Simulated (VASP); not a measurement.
Input of a VASP 6.6.1 run:

Contents of POSCAR:

```
Ge
1.0
    1.3971490000     -2.6005160000      0.0000000000
    1.3971490000      2.6005160000      0.0000000000
    0.0000000000      0.0000000000      2.6982310000
Ge
1
Direct
    0.5000000000      0.5000000000      0.0000000000
```

INCAR.step1

```
ALGO = Normal
EDIFF = 1E-5
ENCUT = 500
GGA = PE
GGA_COMPAT = F
ISIF = 2
ISMEAR = -1
KPAR = 8
LASPH = T
LCHARG = F
LREAL = F
LWAVE = T
NBANDS = 13
NELM = 120
PREC = Accurate
SIGMA = 0.05
```

INCAR.step2

```
AEXX = 0.25
ALGO = Normal
EDIFF = 1E-6
ENCUT = 500
GGA = PE
GGA_COMPAT = F
ISIF = 2
ISMEAR = -1
ISTART = 1
KPAR = 8
LASPH = T
LCHARG = F
LHFCALC = T
LREAL = F
LWAVE = F
NBANDS = 13
NELM = 120
PREC = Accurate
PRECFOCK = Normal
SIGMA = 0.05
```

File KPOINTS:

```
k-points
0
Gamma
  6 6 6
```

Potentials or basis: VASP PAW PBE potentials, release 64 (Ge_d).

Command:

```console
$ cat potpaw_PBE.64/Ge_d/POTCAR > POTCAR
$ cp INCAR.step1 INCAR
$ mpirun -np 8 vasp_std > vasp.out
$ cp INCAR.step2 INCAR
$ mpirun -np 8 vasp_std > vasp.out
```

Task: Predict the band gap on the k mesh.

Result: Zero (bands 7 and 8 overlap by 11.81 eV).

Task: Estimate the pressure.

Result: -3.3 GPa.

Stress tensor (GPa, compression positive):
```
-4.47  0.00  0.00
 0.00 -9.11  0.00
 0.00  0.00  3.78
```

Caveat: the k points lie up to 0.43 Å⁻¹ apart, too coarse for converged energies and pressures of a metal; the PAW data sets were made with another functional, which shifts forces and pressure a little.

Run time: the PBE0 single point behind this needed 5.4 min of wall time on 8 MPI ranks of Intel Xeon Platinum 8488C (Sapphire Rapids). The host was shared with other jobs, which can slow a run.
